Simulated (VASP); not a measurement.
# WS2 (v_n3.pb) in VASP: single point with PBEsol+D4

Aim: the single point of WS2 (v_n3.pb) with PBEsol+D4.

Program: VASP 6.6.1. These are calculated values, not measurements. Logs are shortened: lines on timing, memory, paths and dates and some standing lists are left out, and cuts for length are marked.

## 1. The cell of the first run

The cell holds a slab with vacuum, 3 atoms: a = 3.131 Å, b = 3.131 Å, c = 25.015 Å, α = 90.00°, β = 90.00°, γ = 120.00°.

## 2. Single point, PBEsol+D4

Input file INCAR:

```
PREC = Accurate
ENCUT = 400
EDIFF = 1E-6
ISMEAR = 0
SIGMA = 0.04
LREAL = F
LASPH = T
NELM = 120
ALGO = Normal
ISIF = 2
LWAVE = F
LCHARG = F
LDIPOL = T
IDIPOL = 3
DIPOL = 0.5 0.5 0.612
GGA = PS
IVDW = 13
NBANDS = 20
GGA_COMPAT = F
NELMDL = -8
```

Input file KPOINTS:

```
regular mesh
0
Gamma
  12 12 1
```

Input file POSCAR:

```
WS2
1.0
    3.1307378103      0.0000000000      0.0000000000
   -1.5653689052      2.7112984763      0.0000000000
    0.0000000000      0.0000000000     25.0152403944
S W
2 1
Direct
    0.3333333333      0.6666666667      0.5461439466
    0.3333333333      0.6666666667      0.6756139476
    0.6666666667      0.3333333333      0.6135543584
```

Potentials or basis: VASP PAW PBE potentials, release 64 (S, W_sv).

On the command line:

```bash
cat potpaw_PBE.64/S/POTCAR potpaw_PBE.64/W_sv/POTCAR > POTCAR
mpirun -np 1 vasp_std > vasp.out
```

OUTCAR:

```text
PREC = Accurate
   ENCUT = 400
   EDIFF = 1E-6
   ISMEAR = 0
   LREAL = F
   LASPH = T
   NELM = 120
   ISIF = 2
   GGA = PS
   IVDW = 13
   NELMDL = -8

 ion  position               nearest neighbor table
   1  0.333  0.667  0.546-   3 2.47   3 2.47   3 2.47
   2  0.333  0.667  0.676-   3 2.38   3 2.38   3 2.38
   3  0.667  0.333  0.614-   2 2.38   2 2.38   2 2.38   1 2.47   1 2.47   1 2.47

  LATTYP: Found a hexagonal cell.
 ALAT       =     3.1307378103
 C/A-ratio  =     7.9902061144

  Lattice vectors:

 A1 = (   3.1307378103,   0.0000000000,   0.0000000000)
 A2 = (  -1.5653689052,   2.7112984763,   0.0000000000)
 A3 = (   0.0000000000,   0.0000000000,  25.0152403944)

Analysis of symmetry for initial positions (statically):
=====================================================================
 Subroutine PRICEL returns:
 Original cell was already a primitive cell.

 Routine SETGRP: Setting up the symmetry group for a
 hexagonal supercell.

 Subroutine GETGRP returns: Found  6 space group operations
 (whereof  6 operations were pure point group operations)
 out of a pool of 24 trial point group operations.

The static configuration has the point symmetry C_3v.

Analysis of symmetry for dynamics (positions and initial velocities):
=====================================================================
 Subroutine PRICEL returns:
 Original cell was already a primitive cell.

 Routine SETGRP: Setting up the symmetry group for a
 hexagonal supercell.

 Subroutine GETGRP returns: Found  6 space group operations
 (whereof  6 operations were pure point group operations)
 out of a pool of 24 trial point group operations.

The dynamic configuration has the point symmetry C_3v.

 Subroutine INISYM returns: Found  6 space group operations
 (whereof  6 operations are pure point group operations),
 and found     1 'primitive' translations

----------------------------------------------------------------------------------------

                                     Primitive cell

  volume of cell :     212.3385

  direct lattice vectors                    reciprocal lattice vectors
     3.130737810  0.000000000  0.000000000     0.319413525  0.184413485  0.000000000
    -1.565368905  2.711298476  0.000000000     0.000000000  0.368826969  0.000000000
     0.000000000  0.000000000 25.015240394     0.000000000  0.000000000  0.039975630

  length of vectors
     3.130737810  3.130737810 25.015240394     0.368826969  0.368826969  0.039975630

  position of ions in fractional coordinates (direct lattice)
     0.333333333  0.666666667  0.546143947
     0.333333333  0.666666667  0.675613948
     0.666666667  0.333333333  0.613554358

  ion indices of the primitive-cell ions
   primitive index   ion index
                 1           1
                 2           2
                 3           3

----------------------------------------------------------------------------------------

 KPOINTS: regular mesh

Automatic generation of k-mesh.
 Grid dimensions read from file:
 generate k-points for:   12   12    1

 Generating k-lattice:

  Cartesian coordinates                     Fractional coordinates (reciprocal lattice)
     0.026617794  0.015367790  0.000000000     0.083333333  0.000000000  0.000000000
     0.000000000  0.030735581  0.000000000     0.000000000  0.083333333  0.000000000
     0.000000000  0.000000000  0.039975630     0.000000000  0.000000000  1.000000000

  Length of vectors
     0.030735581  0.030735581  0.039975630

  Shift w.r.t. Gamma in fractional coordinates (k-lattice)
     0.000000000  0.000000000  0.000000000

 Subroutine IBZKPT returns following result:
 ===========================================

 Found     19 irreducible k-points:

 Following reciprocal coordinates:
            Coordinates               Weight
  0.000000  0.000000  0.000000      1.000000
  0.083333  0.000000  0.000000      6.000000
  0.166667  0.000000  0.000000      6.000000
  0.250000 -0.000000  0.000000      6.000000
  0.333333 -0.000000  0.000000      6.000000
  0.416667  0.000000  0.000000      6.000000
[... 11 lines left out ...]
  0.333333  0.250000  0.000000     12.000000
  0.333333  0.333333  0.000000      2.000000
   k-points           NKPTS =     19   k-points in BZ     NKDIM =     19   number of bands    NBANDS=     20
   number of dos      NEDOS =    301   number of ions     NIONS =      3
   total plane-waves  NPLWV =  67200
   dimension x,y,z NGX =    20 NGY =   20 NGZ =  168
   dimension x,y,z NGXF=    40 NGYF=   40 NGZF=  336
   ions per type =               2   1
   NGX,Y,Z   is equivalent  to a cutoff of  10.62, 10.62, 11.16 a.u.
   NGXF,Y,Z  is equivalent  to a cutoff of  21.24, 21.24, 22.33 a.u.
 SYSTEM =  unknown system
   PREC   = accura    normal or accurate (medium, high low for compatibility)
   ISTART =      0    job   : 0-new  1-cont  2-samecut
   ICHARG =      2    charge: 1-file 2-atom 10-const
   ISPIN  =      1    spin polarized calculation?
   LNONCOLLINEAR =      F non collinear calculations
   LSORBIT =      F    spin-orbit coupling
   LASPH  =      T    aspherical Exc in radial PAW
   ENCUT  =  400.0 eV  29.40 Ry    5.42 a.u.   5.11  5.11 40.79*2*pi/ulx,y,z
   NELM   =    120;   NELMIN=  2; NELMDL= -8     # of ELM steps
   EDIFF  = 0.1E-05   stopping-criterion for ELM
   LREAL  =      F    real-space projection
   EDIFFG = 0.1E-04   stopping-criterion for IOM
   NSW    =      0    number of steps for IOM
   IBRION =     -1    ionic relax: 0-MD 1-quasi-New 2-CG
   NFREE  =      0    steps in history (QN), initial steepest desc. (CG)
   ISIF   =      2    stress and relaxation
   ISYM   =      2    0-nonsym 1-usesym 2-fastsym
   POTIM  = 0.5000    time-step for ionic-motion
   TEBEG  =    0.0;   TEEND  =   0.0 temperature during run
   PSTRESS=    0.0 pullay stress
   NELECT =      26.0000    total number of electrons
   NUPDOWN=      -1.0000    fix difference up-down
   EMIN   =  10.00;   EMAX   =-10.00  energy-range for DOS
   EFERMI =   0.00;   METHOD = LEGACY
   ISMEAR =     0;   SIGMA  =   0.04  broadening in eV -4-tet -1-fermi 0-gaus
   EFERMI_NEDOS =   21; number of points for ismear=-14 and -15
   IALGO  =     38    algorithm
   IMIX   =      4    mixing-type and parameters
     AMIX     =   0.40;   BMIX     =  1.00
     AMIX_MAG =   1.60;   BMIX_MAG =  1.00
  volume/ion in A,a.u.               =      70.78       477.64
  Fermi-wavevector in a.u.,A,eV,Ry     =   0.812936  1.536226  8.991614  0.660865
  Thomas-Fermi vector in A             =   1.922570
   LORBIT       =      0    0 simple, 1 ext, 2 COOP (PROOUT), +10 PAW based schemes
   GGA     = PS    functional components
   LHFCALC =     F    Hartree Fock is set to
   AEXX    =    0.0000 exact exchange contribution
   IVDW    =    13    specifies the selected vdW correction
   LEPSILON=     F    determine dielectric tensor
   LRPA    =     F    only Hartree local field effects (RPA)
 non-spin polarized calculation
 Gauss-broadening in eV      SIGMA  =   0.04
  energy-cutoff  :      400.00
  volume of cell :      212.34
 maximum number of plane-waves:      3883
   NGX = 11   NGY = 11   NGZ = 81

 dipolmoment           0.000000      0.000000     -0.005730 electrons x Angstroem

 number of electron      26.0000002 magnetization

 dipolmoment           0.000000      0.000000      0.002389 electrons x Angstroem

 Free energy of the ion-electron system (eV)
  ---------------------------------------------------
  ext. energy  EPLUGINS =         0.00000000
  ---------------------------------------------------
  free energy    TOTEN  =       -25.13559106 eV

  energy without entropy =      -25.13559106  energy(sigma->0) =      -25.13559106

 E-fermi :  -2.1286     XC(G=0):  -3.1836

 val. band max:       -2.5366788594   @ k =   0.3333   0.3333   0.0000
 cond. band min:      -0.7561101763   @ k =   0.1667   0.1667   0.0000
 fundamental gap:      1.7805686831
 Fermi energy:        -2.1285964421

 k-point     1 :       0.0000    0.0000    0.0000
  band No.  band energies     occupation
      1     -76.4841      2.00000
      2     -40.7528      2.00000
      3     -40.5305      2.00000
      4     -40.5305      2.00000
      5     -17.3152      2.00000
      6     -15.7860      2.00000
[... 12 lines left out ...]
     19       2.8255      0.00000
     20       3.1196      0.00000

 k-point     2 :       0.0833    0.0000    0.0000
  band No.  band energies     occupation
      1     -76.4827      2.00000
      2     -40.7480      2.00000
      3     -40.5572      2.00000
      4     -40.5367      2.00000
      5     -17.1950      2.00000
      6     -15.7341      2.00000
[... 12 lines left out ...]
     19       2.9727      0.00000
     20       3.3584      0.00000

 k-point     3 :       0.1667    0.0000    0.0000
  band No.  band energies     occupation
      1     -76.4789      2.00000
      2     -40.7351      2.00000
      3     -40.6297      2.00000
      4     -40.5536      2.00000
      5     -16.8522      2.00000
      6     -15.5855      2.00000
[... 12 lines left out ...]
     19       3.3916      0.00000
     20       3.8251      0.00000

 k-point     4 :       0.2500   -0.0000    0.0000
  band No.  band energies     occupation
      1     -76.4736      2.00000
      2     -40.7287      2.00000
      3     -40.7159      2.00000
      4     -40.5766      2.00000
      5     -16.3414      2.00000
      6     -15.3624      2.00000
[... 314 lines left out ...]
 k-point    18 :       0.3333    0.2500    0.0000
  band No.  band energies     occupation
      1     -76.4612      2.00000
      2     -40.8511      2.00000
      3     -40.7360      2.00000
      4     -40.6747      2.00000
      5     -14.9173      2.00000
      6     -14.5564      2.00000
[... 12 lines left out ...]
     19       5.2393      0.00000
     20       6.6066      0.00000

 k-point    19 :       0.3333    0.3333    0.0000
  band No.  band energies     occupation
      1     -76.4604      2.00000
      2     -40.8186      2.00000
      3     -40.7848      2.00000
      4     -40.6723      2.00000
      5     -14.8416      2.00000
      6     -14.4755      2.00000
[... 12 lines left out ...]
     19       4.7038      0.00000
     20       6.8002      0.00000

------------------------ aborting loop because EDIFF is reached ----------------------------------------

 vacuum level on the upper side and lower side of the slab       (xc-potential included)         0.016        -0.033

  DFT-D4 for vdW energy calculation

  Edisp (eV):   -0.52098

  FORCE on cell =-STRESS in cart. coord.  units (eV):
  Direction    XX          YY          ZZ          XY          YZ          ZX
  --------------------------------------------------------------------------------------
  -------------------------------------------------------------------------------------
  Total      -0.89034    -0.89034    -2.89855     0.00000     0.00000    -0.00000
  in kB      -6.71800    -6.71800   -21.87072     0.00000     0.00000    -0.00000
  external pressure =      -11.77 kB  Pullay stress =        0.00 kB

 VOLUME and BASIS-vectors are now :
 -----------------------------------------------------------------------------
  energy-cutoff  :      400.00
  volume of cell :      212.34
      direct lattice vectors                 reciprocal lattice vectors
     3.130737810  0.000000000  0.000000000     0.319413525  0.184413485  0.000000000
    -1.565368905  2.711298476  0.000000000     0.000000000  0.368826969  0.000000000
     0.000000000  0.000000000 25.015240394     0.000000000  0.000000000  0.039975630

 POSITION                                       TOTAL-FORCE (eV/Angst)
 -----------------------------------------------------------------------------------
     -0.00000      1.80753     13.66192        -0.000000      0.000000      1.862685
     -0.00000      1.80753     16.90065        -0.000000      0.000000      0.168100
      1.56537      0.90377     15.34821         0.000000     -0.000000     -2.030785
 -----------------------------------------------------------------------------------
    total drift:                               -0.000000      0.000000      0.000186

  FREE ENERGIE OF THE ION-ELECTRON SYSTEM (eV)
  ---------------------------------------------------
  free  energy   TOTEN  =       -25.6565661687 eV

  energy  without entropy=      -25.6565661687  energy(sigma->0) =      -25.65656617

 vacuum level on the upper side and lower side of the slab         3.125         3.074
```

Wall time 58 s (1 thread of Intel Xeon Platinum 8488C (Sapphire Rapids), shared host); peak memory 0.24 GiB.

What came out:

```yaml
Free_energy: -25.6566 eV
Largest_force: 2.031 eV/Å
Band_gap_on_the_k_mesh: 1.78 eV, indirect (least direct gap 2.13 eV)
Dispersion_energy_per_atom: -0.174 eV
```

Forces in eV/Å, atoms in the order of the input:
```
S    0.000  0.000  1.863
S    0.000  0.000  0.168
W    0.000  0.000 -2.031
```

Caveat: the PAW data sets were made with another functional, which shifts forces and pressure a little; spin-orbit coupling is left out, which moves the levels of the heavy elements.
